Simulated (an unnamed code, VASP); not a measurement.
**Two plane-wave programs on YN**

POSCAR

```
YN
1.0
    0.0000000000      2.4480479768      2.4480479768
    2.4480479768      0.0000000000      2.4480479768
    2.4480479768      2.4480479768      0.0000000000
Y N
1 1
Direct
    0.0000000000      0.0000000000      0.0000000000
    0.5000000000      0.5000000000      0.5000000000
```

File INCAR.step1:

```
SYSTEM = YN
PREC = Accurate
ENCUT = 660
ISMEAR = 0
SIGMA = 0.01
LREAL = .FALSE.
LASPH = .TRUE.
NELM = 120
NBANDS = 15
GGA = PE
ALGO = Normal
EDIFF = 1E-5
LWAVE = .TRUE.
LCHARG = .FALSE.
GGA_COMPAT = .FALSE.
```

The input INCAR.step2:

```
SYSTEM = YN
PREC = Accurate
ENCUT = 660
EDIFF = 1E-6
ISMEAR = 0
SIGMA = 0.01
LREAL = .FALSE.
LASPH = .TRUE.
NELM = 120
ALGO = Normal
ISIF = 2
LWAVE = .FALSE.
LCHARG = .TRUE.
METAGGA = R2SCAN
LMIXTAU = .TRUE.
LELF = .TRUE.
LVHAR = .TRUE.
NBANDS = 15
ISTART = 1
GGA_COMPAT = .FALSE.
```

Contents of KPOINTS:

```
Automatic mesh
0
G
  6 6 6
  0 0 0
```

Input for the unnamed code:

```yaml
crystal:
  lattice:
    - [0.0, 2.4480479768, 2.4480479768]
    - [2.4480479768, 0.0, 2.4480479768]
    - [2.4480479768, 2.4480479768, 0.0]
  atoms:
    - { symbol: "Y", position: [0.0, 0.0, 0.0] }
    - { symbol: "N", position: [0.5, 0.5, 0.5] }
kpoints:
  mp_grid: { grid: [6, 6, 6] }
hamiltonian:
  xc: r2scan
scf:
  occupations: { method: fixed }
output:
  optics:
    e_range: [0, 20]
    de: 0.05
    sigma: 0.25
    scissors: 2.5
    scheme: gaussian
    bands: scf
```

Alike in both runs: task single point; functional r2SCAN; k mesh 6 × 6 × 6; no spin polarisation.

```csv
,VASP,unnamed code
version,VASP 6.6.1,unnamed code
potentials or method,"VASP PAW PBE potentials, release 64 (Y_sv, N)","plane waves, PAW"
plane-wave cutoff (eV),660,500
occupations,"gaussian, width 0.01 eV",fixed
valence electrons in the cell,16,16
```

|  | VASP | unnamed code | unnamed code less VASP |
| --- | --- | --- | --- |
| gap on the k mesh at the Fermi level (eV) | 0.59 | 0.57 | -0.016 |

VASP's potentials were made for PBE, not for r2SCAN.

Cost of the runs:

- unnamed code: 2.8 s of wall time on 4 threads of an Arm Neoverse V2, started by `dft run input.yaml --threads 4 --pin off --max-ram 3686MiB --backend cpu --events-out ev --progress --plain --runs-dir out`.

Each run was timed once on a shared host, so it is rough. A time includes anything else that the run computed. The unnamed code was a development build. These times show the scale of the cost.
